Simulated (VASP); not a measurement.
Write the native input for VASP 6.6.1 that does the following.

- Task: single point
- Functional: PBE
- Potentials or basis: VASP PAW PBE potentials, release 64 (V_sv)
- Cutoff: 500 eV
- k mesh: 18 × 18 × 10
- Occupations: gaussian, width 0.05 eV
- Spin: collinear spin, ferromagnetic start
- Starting moments: [0.5, 0.5] μB
- Dipole correction: no
- Further INCAR settings: ALGO = Normal; EDIFF = 1e-06; NBANDS = 24

The structure of V lies in POSCAR:

```
V
1.0
    2.6099316004      0.0000000000      0.0000000000
   -1.3049658002      2.2602670681      0.0000000000
    0.0000000000      0.0000000000      4.6887090564
V
2
Direct
    0.3333333333      0.6666666667      0.7500000000
    0.6666666667      0.3333333333      0.2500000000
```

This isn't the form of V at room conditions, which is bcc.

These files were run (other wordings do the same):

INCAR

```
SYSTEM = V
  ALGO = Normal
  EDIFF = 1E-6
  ENCUT = 500
  GGA = PE
  GGA_COMPAT = .FALSE.
  ISIF = 2
  ISMEAR = 0
  ISPIN = 2
  LASPH = .TRUE.
  LCHARG = .FALSE.
  LMAXMIX = 4
  LORBIT = 11
  LREAL = .FALSE.
  LWAVE = .FALSE.
  MAGMOM = 0.5 0.5
  NBANDS = 24
  NELM = 200
  PREC = Accurate
  SIGMA = 0.05
```

KPOINTS

```
k-points
0
G
  18 18 10
  0 0 0
```

Potentials or basis: VASP PAW PBE potentials, release 64 (V_sv).

Command:

```sh
$ cat potpaw_PBE.64/V_sv/POTCAR > POTCAR
$ mpirun -np 1 vasp_std > vasp.out
```

It gave:

- Pressure: 0.1 GPa
- Band gap on the k mesh: zero (filled and empty bands overlap)
- Net moment: 0.00 μB per cell
- Valence electrons inside the program's atomic spheres: V 11.63

Run time: 6.6 min on 1 thread of Oxide Virtual Turin-like Processor (shared host), peak memory 0.25 GiB.
